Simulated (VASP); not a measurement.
# Cs8HCl8 (a cell with a defect) in VASP: single point with PBE+D3(BJ)

Aim: the single point of Cs8HCl8 (a cell with a defect) with PBE+D3(BJ).

Everything below comes from runs of VASP 6.6.1. Logs are shortened: lines on timing, memory, paths and dates and some standing lists are left out, and cuts for length are marked.

**1. The cell of the first run**

The cell holds a defect, 17 atoms: a = 8.287 Å, b = 8.287 Å, c = 8.287 Å, α = 90.00°, β = 90.00°, γ = 90.00°.

**2. Single point, PBE+D3(BJ), collinear spin**

INCAR

```
ALGO = Normal
EDIFF = 1E-6
ENCUT = 400
GGA = PE
GGA_COMPAT = False
ISIF = 2
ISMEAR = -1
ISPIN = 2
IVDW = 12
LASPH = True
LCHARG = True
LELF = True
LORBIT = 11
LREAL = False
LVHAR = True
LWAVE = False
MAGMOM = 0 0 0 0 0 0 0 0 0 0 0.12 0 0 0 0 0 0.44
NBANDS = 82
NELM = 200
PREC = Accurate
SIGMA = 0.002
```

KPOINTS

```
k-points
0
Gamma
  1 1 1
```

POSCAR

```
Cs8HCl8
1.0
    8.2873970000      0.0000000000      0.0000000000
    0.0000000000      8.2873970000      0.0000000000
    0.0000000000      0.0000000000      8.2873970000
Cs Cl H
8 8 1
Direct
    0.0325675239      0.0094480812     -0.0128991045
    0.0184376349      0.0383111850      0.4924948087
    0.0152038089      0.4664914689      0.0497140417
   -0.0094118817      0.5611532789      0.5315420511
    0.4949805108     -0.0518618814     -0.0029321631
    0.4799215001      0.0368511367      0.5017256926
    0.5587761754      0.5134060791      0.0078915008
    0.4969594192      0.4531459034      0.4676498544
    0.2477979515      0.2445399925      0.2421387560
    0.2708932612      0.1833627616      0.7748995251
    0.2439607998      0.7310015437      0.1774863688
    0.2456380453      0.6247679458      0.7704469811
    0.7427181297      0.2395082557      0.1897580145
    0.7423682008      0.2848180195      0.7038277519
    0.7549053098      0.8156722792      0.3409031811
    0.7110314614      0.7683112080      0.7544950483
    0.2947004952      0.7804621885      0.4425515032
```

Potentials or basis: VASP PAW PBE potentials, release 64 (Cs_sv, Cl, H).

Run with:

```bash
> cat potpaw_PBE.64/Cs_sv/POTCAR potpaw_PBE.64/Cl/POTCAR potpaw_PBE.64/H/POTCAR > POTCAR
> mpirun -np 1 vasp_gam > vasp.out
```

OUTCAR:

```text
EDIFF = 1E-6
   ENCUT = 400
   GGA = PE
   ISIF = 2
   ISMEAR = -1
   ISPIN = 2
   IVDW = 12
   LASPH = True
   LORBIT = 11
   LREAL = False
   NELM = 200
   PREC = Accurate
 IVDW          = 12

 ion  position               nearest neighbor table
   1  0.033  0.009  0.987-
   2  0.018  0.038  0.492-
   3  0.015  0.466  0.050-
   4  0.991  0.561  0.532-
   5  0.495  0.948  0.997-
   6  0.480  0.037  0.502-
[... 9 lines left out ...]
  16  0.711  0.768  0.754-
  17  0.295  0.780  0.443-

  LATTYP: Found a simple cubic cell.
 ALAT       =     8.2873970000

  Lattice vectors:

 A1 = (   8.2873970000,   0.0000000000,   0.0000000000)
 A2 = (   0.0000000000,   8.2873970000,   0.0000000000)
 A3 = (   0.0000000000,   0.0000000000,   8.2873970000)

Analysis of symmetry for initial positions (statically):
=====================================================================
 Subroutine PRICEL returns:
 Original cell was already a primitive cell.

 Routine SETGRP: Setting up the symmetry group for a
 simple cubic supercell.

 Subroutine GETGRP returns: Found  1 space group operations
 (whereof  1 operations were pure point group operations)
 out of a pool of 48 trial point group operations.

The static configuration has the point symmetry C_1 .

Analysis of symmetry for dynamics (positions and initial velocities):
=====================================================================
 Subroutine PRICEL returns:
 Original cell was already a primitive cell.

 Routine SETGRP: Setting up the symmetry group for a
 simple cubic supercell.

 Subroutine GETGRP returns: Found  1 space group operations
 (whereof  1 operations were pure point group operations)
 out of a pool of 48 trial point group operations.

The dynamic configuration has the point symmetry C_1 .

Analysis of structural, dynamic, and magnetic symmetry:
=====================================================================
 Subroutine PRICEL returns:
 Original cell was already a primitive cell.

 Routine SETGRP: Setting up the symmetry group for a
 simple cubic supercell.

 Subroutine GETGRP returns: Found  1 space group operations
 (whereof  1 operations were pure point group operations)
 out of a pool of 48 trial point group operations.

The overall configuration has the point symmetry C_1 .

 Subroutine INISYM returns: Found  1 space group operations
 (whereof  1 operations are pure point group operations),
 and found     1 'primitive' translations

----------------------------------------------------------------------------------------

                                     Primitive cell

  volume of cell :     569.1863

  direct lattice vectors                    reciprocal lattice vectors
     8.287397000  0.000000000  0.000000000     0.120665150  0.000000000  0.000000000
     0.000000000  8.287397000  0.000000000     0.000000000  0.120665150  0.000000000
     0.000000000  0.000000000  8.287397000     0.000000000  0.000000000  0.120665150

  length of vectors
     8.287397000  8.287397000  8.287397000     0.120665150  0.120665150  0.120665150

  position of ions in fractional coordinates (direct lattice)
     0.032567524  0.009448081  0.987100895
     0.018437635  0.038311185  0.492494809
     0.015203809  0.466491469  0.049714042
     0.990588118  0.561153279  0.531542051
     0.494980511  0.948138119  0.997067837
     0.479921500  0.036851137  0.501725693
[... 9 lines left out ...]
     0.711031461  0.768311208  0.754495048
     0.294700495  0.780462189  0.442551503

  ion indices of the primitive-cell ions
   primitive index   ion index
                 1           1
                 2           2
                 3           3
                 4           4
                 5           5
                 6           6
[... 9 lines left out ...]
                16          16
                17          17

----------------------------------------------------------------------------------------

 KPOINTS: k-points

Automatic generation of k-mesh.
 Grid dimensions read from file:
 generate k-points for:    1    1    1

 Generating k-lattice:

  Cartesian coordinates                     Fractional coordinates (reciprocal lattice)
     0.120665150  0.000000000  0.000000000     1.000000000  0.000000000  0.000000000
     0.000000000  0.120665150  0.000000000     0.000000000  1.000000000  0.000000000
     0.000000000  0.000000000  0.120665150     0.000000000  0.000000000  1.000000000

  Length of vectors
     0.120665150  0.120665150  0.120665150

  Shift w.r.t. Gamma in fractional coordinates (k-lattice)
     0.000000000  0.000000000  0.000000000

 Subroutine IBZKPT returns following result:
 ===========================================

 Found      1 irreducible k-points:

 Following reciprocal coordinates:
            Coordinates               Weight
  0.000000  0.000000  0.000000      1.000000
   k-points           NKPTS =      1   k-points in BZ     NKDIM =      1   number of bands    NBANDS=     82
   number of dos      NEDOS =    301   number of ions     NIONS =     17
   total plane-waves  NPLWV = 157464
   dimension x,y,z NGX =    54 NGY =   54 NGZ =   54
   dimension x,y,z NGXF=   108 NGYF=  108 NGZF=  108
   ions per type =               8   8   1
   NGX,Y,Z   is equivalent  to a cutoff of  10.83, 10.83, 10.83 a.u.
   NGXF,Y,Z  is equivalent  to a cutoff of  21.66, 21.66, 21.66 a.u.
 SYSTEM =  unknown system
   PREC   = accura    normal or accurate (medium, high low for compatibility)
   ISTART =      0    job   : 0-new  1-cont  2-samecut
   ICHARG =      2    charge: 1-file 2-atom 10-const
   ISPIN  =      2    spin polarized calculation?
   LNONCOLLINEAR =      F non collinear calculations
   LSORBIT =      F    spin-orbit coupling
   LASPH  =      T    aspherical Exc in radial PAW
   ENCUT  =  400.0 eV  29.40 Ry    5.42 a.u.  13.51 13.51 13.51*2*pi/ulx,y,z
   NELM   =    200;   NELMIN=  2; NELMDL= -5     # of ELM steps
   EDIFF  = 0.1E-05   stopping-criterion for ELM
   LREAL  =      F    real-space projection
   EDIFFG = 0.1E-04   stopping-criterion for IOM
   NSW    =      0    number of steps for IOM
   IBRION =     -1    ionic relax: 0-MD 1-quasi-New 2-CG
   NFREE  =      0    steps in history (QN), initial steepest desc. (CG)
   ISIF   =      2    stress and relaxation
   ISYM   =      2    0-nonsym 1-usesym 2-fastsym
   POTIM  = 0.5000    time-step for ionic-motion
   TEBEG  =    0.0;   TEEND  =   0.0 temperature during run
   PSTRESS=    0.0 pullay stress
   NELECT =     129.0000    total number of electrons
   NUPDOWN=      -1.0000    fix difference up-down
   EMIN   =  10.00;   EMAX   =-10.00  energy-range for DOS
   EFERMI =   0.00;   METHOD = LEGACY
   ISMEAR =    -1;   SIGMA  =   0.00  broadening in eV -4-tet -1-fermi 0-gaus
   EFERMI_NEDOS =   21; number of points for ismear=-14 and -15
   IALGO  =     38    algorithm
   IMIX   =      4    mixing-type and parameters
     AMIX     =   0.40;   BMIX     =  1.00
     AMIX_MAG =   1.60;   BMIX_MAG =  1.00
  volume/ion in A,a.u.               =      33.48       225.94
  Fermi-wavevector in a.u.,A,eV,Ry     =   0.998129  1.886190 13.554955  0.996261
  Thomas-Fermi vector in A             =   2.130332
   LORBIT       =     11    0 simple, 1 ext, 2 COOP (PROOUT), +10 PAW based schemes
   GGA     = PE    functional components
   LHFCALC =     F    Hartree Fock is set to
   AEXX    =    0.0000 exact exchange contribution
   IVDW    =    12    specifies the selected vdW correction
   LEPSILON=     F    determine dielectric tensor
   LRPA    =     F    only Hartree local field effects (RPA)
 spin polarized calculation
  energy-cutoff  :      400.00
  volume of cell :      569.19
 maximum number of plane-waves:      5198
 NGX is ok and might be reduce to    54

 number of electron     128.9999993 magnetization       0.9999705

 Free energy of the ion-electron system (eV)
  ---------------------------------------------------
  ext. energy  EPLUGINS =         0.00000000
  ---------------------------------------------------
  free energy    TOTEN  =       -50.22133499 eV

  energy without entropy =      -50.22133499  energy(sigma->0) =      -50.22133499

 E-fermi :   0.3561     XC(G=0):  -8.1436

 val. band max:        0.3095231117   @ k =   0.0000   0.0000   0.0000
 cond. band min:       2.3661350877   @ k =   0.0000   0.0000   0.0000
 fundamental gap:      2.0566119761
 Fermi energy:         0.3560958738

 spin component 1

 k-point     1 :       0.0000    0.0000    0.0000
  band No.  band energies     occupation
      1     -19.7897      1.00000
      2     -19.7330      1.00000
      3     -19.6800      1.00000
      4     -19.5735      1.00000
      5     -19.5246      1.00000
      6     -19.4677      1.00000
[... 68 lines left out ...]
     75       6.1619      0.00000
     76       6.2638      0.00000
 Fermi energy:         0.3560958738

 spin component 2

 k-point     1 :       0.0000    0.0000    0.0000
  band No.  band energies     occupation
      1     -19.7847      1.00000
      2     -19.7294      1.00000
      3     -19.6783      1.00000
      4     -19.5720      1.00000
      5     -19.5224      1.00000
      6     -19.4650      1.00000
[... 68 lines left out ...]
     75       6.1739      0.00000
     76       6.2926      0.00000
 [bands above 76 left out]

------------------------ aborting loop because EDIFF is reached ----------------------------------------

 Edisp (eV)   -3.34612

 E8    (eV) :    -1.6713

  FORCE on cell =-STRESS in cart. coord.  units (eV):
  Direction    XX          YY          ZZ          XY          YZ          ZX
  --------------------------------------------------------------------------------------
  -------------------------------------------------------------------------------------
  Total      10.20151    11.91158    10.43454     0.92122    -2.01031     0.40785
  in kB      28.71577    33.52937    29.37172     2.59310    -5.65873     1.14804
  external pressure =       30.54 kB  Pullay stress =        0.00 kB

 VOLUME and BASIS-vectors are now :
 -----------------------------------------------------------------------------
  energy-cutoff  :      400.00
  volume of cell :      569.19
      direct lattice vectors                 reciprocal lattice vectors
     8.287397000  0.000000000  0.000000000     0.120665150  0.000000000  0.000000000
     0.000000000  8.287397000  0.000000000     0.000000000  0.120665150  0.000000000
     0.000000000  0.000000000  8.287397000     0.000000000  0.000000000  0.120665150

 POSITION                                       TOTAL-FORCE (eV/Angst)
 -----------------------------------------------------------------------------------
      0.26990      0.07830      8.18050        -0.858459     -0.516300      0.212941
      0.15280      0.31750      4.08150        -0.197400      0.198795      0.130257
      0.12600      3.86600      0.41200        -0.202486      0.235752     -0.607473
      8.20940      4.65050      4.40510        -0.518208     -0.368310     -0.477374
      4.10210      7.85760      8.26310         0.315723      0.727150      0.237175
      3.97730      0.30540      4.15800         0.601580     -0.547250     -0.153656
[... 9 lines left out ...]
      5.89260      6.36730      6.25280         0.492034     -0.042454     -0.110854
      2.44230      6.46800      3.66760        -0.158412     -0.226263     -0.174655
 -----------------------------------------------------------------------------------
    total drift:                                0.001484     -0.000658     -0.000320

  FREE ENERGIE OF THE ION-ELECTRON SYSTEM (eV)
  ---------------------------------------------------
  free  energy   TOTEN  =       -53.5674599305 eV

  energy  without entropy=      -53.5674599305  energy(sigma->0) =      -53.56745993

 total charge

# of ion       s       p       d       tot
------------------------------------------
    1        1.845   4.715   0.045   6.606
    2        1.845   4.714   0.042   6.601
    3        1.847   4.714   0.055   6.616
    4        1.846   4.708   0.054   6.608
    5        1.846   4.717   0.050   6.613
    6        1.848   4.712   0.055   6.615
[... 9 lines left out ...]
   16        1.591   3.566   0.000   5.157
   17        0.411   0.003   0.000   0.414
--------------------------------------------------
tot         27.923  66.234   0.391  94.548

 magnetization (x)

# of ion       s       p       d       tot
------------------------------------------
    1        0.000   0.000   0.000   0.001
    2        0.001   0.004   0.001   0.005
    3        0.001   0.002   0.001   0.003
    4        0.000   0.002   0.000   0.003
    5        0.000   0.000   0.000   0.000
    6        0.003   0.013   0.006   0.023
[... 9 lines left out ...]
   16        0.000   0.000   0.000   0.000
   17        0.311   0.001   0.000   0.312
--------------------------------------------------
tot          0.330   0.169   0.010   0.509
```

Run time: 2.2 min. Hardware: 1 thread of Intel Xeon (Emerald Rapids), shared host; peak memory 0.51 GiB.

What came out:

```
Free energy                                           : -53.5675 eV
Pressure                                              : 3.1 GPa
Largest force                                         : 1.024 eV/Å
Net moment                                            : 1.00 μB per cell
Site moments                                          : Cs +0.00, +0.01, +0.02 (each value once); Cl -0.00, +0.00, +0.13, +0.02 (each value once); H +0.31 μB
Valence electrons inside the program's atomic spheres : Cs 6.61, 6.60, 6.62 (each value once); Cl 5.17, 5.18, 5.14, 5.16, 5.15 (each value once); H 0.41
Dispersion energy per atom                            : -0.197 eV
```

Forces on the atoms (eV/Å):
```
Cs  -0.858 -0.516  0.213
Cs  -0.197  0.199  0.130
Cs  -0.202  0.236 -0.607
Cs  -0.518 -0.368 -0.477
Cs   0.316  0.727  0.237
Cs   0.602 -0.547 -0.154
Cs  -0.383 -0.178 -0.307
Cs  -0.071  0.956  0.150
Cl   0.154 -0.148  0.120
Cl   0.060  0.551 -0.099
Cl   0.034  0.110  0.940
Cl   0.585  0.440  0.233
Cl  -0.047 -0.443  0.458
Cl   0.387 -0.194  0.196
Cl  -0.193 -0.555 -0.749
Cl   0.492 -0.042 -0.111
H   -0.158 -0.226 -0.175
```

Stress tensor (GPa, compression positive):
```
 2.87  0.26  0.11
 0.26  3.35 -0.57
 0.11 -0.57  2.94
```

Caveat: the k points lie up to 0.76 Å⁻¹ apart; spin-orbit coupling is left out, which moves the levels of the heavy elements.
